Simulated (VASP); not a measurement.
Runs of VASP 6.6.1 on PbI2. The structure is that of space group P-3m1 (No. 164), or close to it. The cells are those of the table. 

| level | cell | gap on the mesh (eV) | pressure (GPa) | largest force (eV/Å) |
| --- | --- | --- | --- | --- |
| PBEsol | a = 4.462, b = 4.462, c = 6.835 Å, angles 90.0, 90.0, 120.0°, 3 atoms | 2.04 | 2.0 | 0.35 |
| PBE | a = 4.644, b = 4.644, c = 7.114 Å, angles 90.0, 90.0, 120.0°, 3 atoms | 2.26 | 0.2 | 0.10 |
| PBEsol | a = 4.493, b = 4.493, c = 6.883 Å, angles 90.0, 90.0, 120.0°, 3 atoms | 2.07 | 1.3 | 0.23 |
| PBE | a = 4.462, b = 4.462, c = 6.835 Å, angles 90.0, 90.0, 120.0°, 3 atoms | (c) | 4.0 | 0.52 |
| PBEsol | a = 4.644, b = 4.644, c = 7.114 Å, angles 90.0, 90.0, 120.0°, 3 atoms | 2.16 | (a) | (b) |

Alike in all rows: task single point; potentials or basis VASP PAW PBE potentials, release 64 (Pb_d, I); no spin polarisation; k mesh 7 × 7 × 4; cutoff (eV) 500; smearing fermi-dirac 0.05 eV.

Question: Fill in the values left out.

Answer: (a) -1.4; (b) 0.26; (c) 2.15.

Caveats: spin-orbit coupling is left out, which moves the levels of the heavy elements; this functional lacks dispersion, which binds the layers, so the pressure and a relaxed spacing across them are unreliable; the PAW data sets were made with another functional, which shifts forces and pressure a little (some runs).

A k mesh can miss the band edges, and the runs leave out spin-orbit coupling on I, Pb.

Wall times with 3 atoms in the input: PBEsol single point (3 runs), 53 to 55 s each; PBE single point (2 runs), 44 to 71 s each. They ran on one MPI rank of Intel Xeon Platinum 8488C (Sapphire Rapids). Launch command: `mpirun -np 1 vasp_std > vasp.out`. This isn't a like-for-like benchmark. The hosts were shared with other jobs.
